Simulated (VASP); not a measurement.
# SnO2 in VASP: notebook

Aim: see how the results for SnO2 move with the level of theory and the settings. Levels: r2SCAN, HSE06. Tasks: single point.

Program: VASP 6.6.1. These are calculated values, not measurements. Logs are shortened: lines on timing, memory, paths and dates and some standing lists are left out, and cuts for length are marked.

**1. The cell of the first run**

The cell holds a slab with vacuum, 3 atoms: a = 3.189 Å, b = 3.309 Å, c = 28.534 Å, α = 90.00°, β = 90.00°, γ = 118.80°.

**2. Single point, r2SCAN (uniaxial y strain +5.0%)**

POSCAR reads:

```
SnO2
1.0
    3.1889330223      0.0000000000      0.0000000000
   -1.5944665111      2.8997818587      0.0000000000
    0.0000000000      0.0000000000     28.5336526072
Sn O
1 2
Direct
    0.0000000000      0.0000000000      0.3154170314
    0.3343173320      0.6686346640      0.3489473286
    0.6656826680      0.3313653360      0.2818867342
```

INCAR.step1 reads:

```
SYSTEM = SnO2
PREC     = Accurate       ! precision mode
ENCUT    = 520            ! plane-wave cutoff, eV
ISMEAR   = 0              ! smearing method
SIGMA    = 0.01           ! smearing width, eV
LREAL    = .FALSE.        ! projectors in reciprocal space
LASPH    = .TRUE.         ! aspherical terms in the spheres
NELM     = 60             ! most SCF steps
LDIPOL   = .TRUE.       
IDIPOL   = 3            
DIPOL    = 0.5 0.5 0.315
NBANDS   = 20             ! bands
GGA      = PE             ! functional
ALGO     = Normal         ! electronic algorithm
EDIFF    = 1E-4           ! SCF threshold, eV
LWAVE    = .TRUE.         ! write WAVECAR
LCHARG   = .FALSE.        ! write CHGCAR
```

INCAR.step2 reads:

```
SYSTEM = SnO2
PREC     = Accurate       ! precision mode
ENCUT    = 520            ! plane-wave cutoff, eV
EDIFF    = 1E-6           ! SCF threshold, eV
ISMEAR   = 0              ! smearing method
SIGMA    = 0.01           ! smearing width, eV
LREAL    = .FALSE.        ! projectors in reciprocal space
LASPH    = .TRUE.         ! aspherical terms in the spheres
NELM     = 60             ! most SCF steps
ALGO     = Normal         ! electronic algorithm
ISIF     = 2              ! what is computed and relaxed
LWAVE    = .FALSE.        ! write WAVECAR
LCHARG   = .TRUE.         ! write CHGCAR
LDIPOL   = .TRUE.       
IDIPOL   = 3            
DIPOL    = 0.5 0.5 0.315
METAGGA  = R2SCAN         ! meta-GGA
LMIXTAU  = .TRUE.       
LELF     = .TRUE.         ! ELF
LVHAR    = .TRUE.       
LVACPOTAV= .TRUE.       
NBANDS   = 20             ! bands
ISTART   = 1
```

KPOINTS reads:

```
Automatic mesh
0
G
  12 12 1
  0 0 0
```

Potentials or basis: VASP PAW PBE potentials, release 64 (Sn_d, O).

Run with:

```
cat potpaw_PBE.64/Sn_d/POTCAR potpaw_PBE.64/O/POTCAR > POTCAR
cp INCAR.step1 INCAR
mpirun -np 1 vasp_std > vasp.out
cp INCAR.step2 INCAR
mpirun -np 1 vasp_std > vasp.out
```

OUTCAR:

```text
SYSTEM = SnO2
   PREC = Accurate
   ENCUT = 520
   EDIFF = 1E-6
   ISMEAR = 0
   LREAL = .FALSE.
   LASPH = .TRUE.
   NELM = 60
   ISIF = 2
   METAGGA = R2SCAN
   ISTART = 1

 ion  position               nearest neighbor table
   1  0.000  0.000  0.315-   2 2.09   3 2.09   2 2.09   3 2.09   2 2.16   3 2.16
   2  0.334  0.669  0.349-   1 2.09   1 2.09   1 2.16
   3  0.666  0.331  0.282-   1 2.09   1 2.09   1 2.16

  LATTYP: Found a base centered orthorhombic cell.
 ALAT       =     3.1889330223
 B/A-ratio  =     1.8186533480
 C/A-ratio  =     8.9477114783

  Lattice vectors:

 A1 = (   1.5944665111,  -2.8997818587,   0.0000000000)
 A2 = (   1.5944665112,   2.8997818587,   0.0000000000)
 A3 = (   0.0000000000,   0.0000000000,  28.5336526072)

Analysis of symmetry for initial positions (statically):
=====================================================================
 Subroutine PRICEL returns:
 Original cell was already a primitive cell.

 Routine SETGRP: Setting up the symmetry group for a
 base centered orthorhombic supercell.

 Subroutine GETGRP returns: Found  4 space group operations
 (whereof  2 operations were pure point group operations)
 out of a pool of  8 trial point group operations.

The static configuration has the point symmetry C_1h.
 The point group associated with its full space group is C_2h.

Analysis of symmetry for dynamics (positions and initial velocities):
=====================================================================
 Subroutine PRICEL returns:
 Original cell was already a primitive cell.

 Routine SETGRP: Setting up the symmetry group for a
 base centered orthorhombic supercell.

 Subroutine GETGRP returns: Found  4 space group operations
 (whereof  2 operations were pure point group operations)
 out of a pool of  8 trial point group operations.

The dynamic configuration has the point symmetry C_1h.
 The point group associated with its full space group is C_2h.

 Subroutine INISYM returns: Found  4 space group operations
 (whereof  2 operations are pure point group operations),
 and found     1 'primitive' translations

----------------------------------------------------------------------------------------

                                     Primitive cell
[... 93 lines left out ...]
   EDIFF  = 0.1E-05   stopping-criterion for ELM
   LREAL  =      F    real-space projection
   EDIFFG = 0.1E-04   stopping-criterion for IOM
   NSW    =      0    number of steps for IOM
   IBRION =     -1    ionic relax: 0-MD 1-quasi-New 2-CG
   NFREE  =      0    steps in history (QN), initial steepest desc. (CG)
   ISIF   =      2    stress and relaxation
   ISYM   =      2    0-nonsym 1-usesym 2-fastsym
   POTIM  = 0.5000    time-step for ionic-motion
   TEBEG  =    0.0;   TEEND  =   0.0 temperature during run
   PSTRESS=    0.0 pullay stress
   NELECT =      26.0000    total number of electrons
   NUPDOWN=      -1.0000    fix difference up-down
   EMIN   =  10.00;   EMAX   =-10.00  energy-range for DOS
   EFERMI =   0.00;   METHOD = LEGACY
   ISMEAR =     0;   SIGMA  =   0.01  broadening in eV -4-tet -1-fermi 0-gaus
   EFERMI_NEDOS =   21; number of points for ismear=-14 and -15
   IALGO  =     38    algorithm
   IMIX   =      4    mixing-type and parameters
     AMIX     =   0.40;   BMIX     =  1.00
     AMIX_MAG =   1.60;   BMIX_MAG =  1.00
  volume/ion in A,a.u.               =      87.95       593.53
  Fermi-wavevector in a.u.,A,eV,Ry     =   0.756153  1.428923  7.779376  0.571768
  Thomas-Fermi vector in A             =   1.854210
   LORBIT       =      0    0 simple, 1 ext, 2 COOP (PROOUT), +10 PAW based schemes
   METAGGA = R2SCAN    functional components
   LHFCALC =     F    Hartree Fock is set to
   AEXX    =    0.0000 exact exchange contribution
   IVDW    =     0    specifies the selected vdW correction
   LEPSILON=     F    determine dielectric tensor
   LRPA    =     F    only Hartree local field effects (RPA)
 non-spin polarized calculation
 Gauss-broadening in eV      SIGMA  =   0.01
  energy-cutoff  :      520.00
  volume of cell :      263.86
 maximum number of plane-waves:      7154
   NGX = 11   NGY = 13   NGZ =107

 dipolmoment           0.000000      0.000000      0.000000 electrons x Angstroem

 number of electron      26.0000002 magnetization

 dipolmoment           0.000000      0.000000     -0.000001 electrons x Angstroem

 Free energy of the ion-electron system (eV)
  ---------------------------------------------------
  ext. energy  EPLUGINS =         0.00000000
  ---------------------------------------------------
  free energy    TOTEN  =       -41.50428573 eV

  energy without entropy =      -41.50428573  energy(sigma->0) =      -41.50428573

 E-fermi :  -6.5256     XC(G=0):  -1.9227

 val. band max:       -6.5846672956   @ k =   0.2500   0.2500   0.0000
 cond. band min:      -3.6570120788   @ k =   0.0000   0.0000   0.0000
 fundamental gap:      2.9276552168
 Fermi energy:        -6.5256471430

 k-point     1 :       0.0000    0.0000    0.0000
  band No.  band energies     occupation
      1     -27.1963      2.00000
      2     -26.8552      2.00000
      3     -26.8166      2.00000
      4     -26.6436      2.00000
      5     -26.6278      2.00000
      6     -25.2246      2.00000
[... 541 lines left out ...]
     19       6.5907      0.00000
     20       6.9619      0.00000

 [... further k-points ...]

------------------------ aborting loop because EDIFF is reached ----------------------------------------

 vacuum level on the upper side and lower side of the slab       (xc-potential included)        -0.025        -0.024

  FORCE on cell =-STRESS in cart. coord.  units (eV):
  Direction    XX          YY          ZZ          XY          YZ          ZX
  --------------------------------------------------------------------------------------
  -------------------------------------------------------------------------------------
  Total       -0.6959569     -3.2907514      0.0866690     -0.0000000     -0.0388130     -0.0000000
  in kB       -4.2259547    -19.9819362      0.5262670     -0.0000000     -0.2356783     -0.0000000
  external PRESSURE =      -7.8938746 kB  Pullay stress =       0.0000000 kB

 VOLUME and BASIS-vectors are now :
 -----------------------------------------------------------------------------
  energy-cutoff  :      520.00
  volume of cell :      263.86
      direct lattice vectors                 reciprocal lattice vectors
     3.188933022  0.000000000  0.000000000     0.313584510  0.172426763  0.000000000
    -1.594466511  2.899781859  0.000000000     0.000000000  0.344853526  0.000000000
     0.000000000  0.000000000 28.533652607     0.000000000  0.000000000  0.035046337

 POSITION                                       TOTAL-FORCE (eV/Angst)
 -----------------------------------------------------------------------------------
      0.00000      0.00000      9.00000         0.000000      0.000000     -0.000000
      0.00000      1.93889      9.95674        -0.000000     -0.020078      0.078190
      1.59447      0.96089      8.04326         0.000000      0.020078     -0.078190
 -----------------------------------------------------------------------------------
    total drift:                                0.000012      0.000058     -0.001254

  FREE ENERGIE OF THE ION-ELECTRON SYSTEM (eV)
  ---------------------------------------------------
  free  energy   TOTEN  =       -41.5042857278 eV

  energy  without entropy=      -41.5042857278  energy(sigma->0) =      -41.50428573

 vacuum level on the upper side and lower side of the slab         1.874         1.874
```

OSZICAR.step1:

```text
N       E                     dE             d eps       ncg     rms          rms(c)
DAV:   1     0.230338740427E+03    0.23034E+03   -0.11528E+04  2032   0.104E+03
DAV:   2     0.124404693655E+02   -0.21790E+03   -0.20907E+03  2376   0.258E+02
DAV:   3    -0.204585798084E+02   -0.32899E+02   -0.32809E+02  2272   0.121E+02
DAV:   4    -0.212447863473E+02   -0.78621E+00   -0.78565E+00  2316   0.220E+01
DAV:   5    -0.212578887050E+02   -0.13102E-01   -0.13101E-01  2344   0.278E+00    0.109E+01
DAV:   6    -0.181275594380E+02    0.31303E+01   -0.14611E+01  2704   0.580E+01    0.440E+00
DAV:   7    -0.181454740606E+02   -0.17915E-01   -0.88163E-01  1908   0.662E+00    0.229E+00
DAV:   8    -0.181244935145E+02    0.20981E-01   -0.98639E-02  2184   0.317E+00    0.706E-01
DAV:   9    -0.181209552827E+02    0.35382E-02   -0.19678E-02  2668   0.203E+00    0.107E-01
DAV:  10    -0.181214993417E+02   -0.54406E-03   -0.23108E-03  2112   0.466E-01    0.436E-02
DAV:  11    -0.181215443285E+02   -0.44987E-04   -0.21305E-04  1884   0.144E-01
   1 F= -.18121544E+02 E0= -.18121544E+02  d E =-.719867E-69
```

Wall time 16 min (1 thread of Intel Xeon Platinum 8259CL at 2.50GHz (Skylake/Cascade Lake), shared host); peak memory 0.53 GiB.

Results:

* Free energy: -41.5043 eV
* Largest force: 0.081 eV/Å
* Band gap on the k mesh: 2.93 eV (least direct gap 3.58 eV)
* Ionisation potential of the upper face: 8.46 eV

Forces on the atoms (eV/Å):
```
Sn   0.000  0.000  0.000
O    0.000 -0.020  0.078
O    0.000  0.020 -0.078
```

Caveat: the cell differs from its parent crystal (uniaxial y strain +5.0%); the PAW data sets were made with another functional, which shifts forces and pressure a little; spin-orbit coupling is left out, which moves the levels of the heavy elements.

**3. Single point, HSE06 (uniaxial y strain +5.0%)**

POSCAR is that of step 2.

INCAR.step1 reads:

```
  PREC = Accurate
  ENCUT = 520
  EDIFF = 1E-5
  ISMEAR = 0
  SIGMA = 0.01
  LREAL = False
  LASPH = True
  NELM = 100
  ALGO = Normal
  ISIF = 2
  LWAVE = True
  LCHARG = False
  LDIPOL = True
  IDIPOL = 3
  DIPOL = 0.5 0.5 0.315
  NBANDS = 20
  GGA = PE
```

INCAR.step2 reads:

```
  PREC = Accurate
  ENCUT = 520
  EDIFF = 1E-6
  ISMEAR = 0
  SIGMA = 0.01
  LREAL = False
  LASPH = True
  NELM = 100
  ALGO = Normal
  ISIF = 2
  LWAVE = False
  LCHARG = False
  LDIPOL = True
  IDIPOL = 3
  DIPOL = 0.5 0.5 0.315
  GGA = PE
  LHFCALC = True
  HFSCREEN = 0.2079
  PRECFOCK = Normal
  NBANDS = 20
  ISTART = 1
```

KPOINTS reads:

```
Automatic mesh
0
Gamma
  6 6 1
```

Potentials or basis: VASP PAW PBE potentials, release 64 (Sn_d, O).

Run with:

```
cat potpaw_PBE.64/Sn_d/POTCAR potpaw_PBE.64/O/POTCAR > POTCAR
cp INCAR.step1 INCAR
mpirun -np 1 vasp_std > vasp.out
cp INCAR.step2 INCAR
mpirun -np 1 vasp_std > vasp.out
```

Wall time 44 min (1 thread of Intel Xeon Platinum 8259CL at 2.50GHz (Skylake/Cascade Lake), shared host); peak memory 0.58 GiB.

It converged, with:

```
Free energy            : -22.9736 eV
Largest force          : 0.141 eV/Å
Band gap on the k mesh : 3.94 eV (least direct gap 4.57 eV)
```

Forces in eV/Å, atoms in the order of the input:
```
Sn   0.000  0.000  0.000
O    0.000  0.019 -0.140
O    0.000 -0.019  0.140
```

Levels at points of the mesh, in eV from the valence-band top:
| k point | band 10 | band 11 | band 12 | band 13 | band 14 | band 15 | band 16 | band 17 |
| --- | --- | --- | --- | --- | --- | --- | --- | --- |
| (0.00, 0.00, 0.00) | -1.16 | -0.92 | -0.69 | -0.63 | 3.94 | 7.31 | 9.09 | 9.13 |
| (0.50, 0.00, 0.00) | -3.28 | -1.08 | -0.31 | -0.22 | 7.16 | 9.02 | 12.19 | 12.80 |
| (0.00, 0.50, 0.00) | -2.92 | -1.13 | -0.14 | -0.12 | 7.34 | 9.44 | 11.79 | 12.45 |

Caveat: the cell differs from its parent crystal (uniaxial y strain +5.0%); the PAW data sets were made with another functional, which shifts forces and pressure a little; spin-orbit coupling is left out, which moves the levels of the heavy elements.
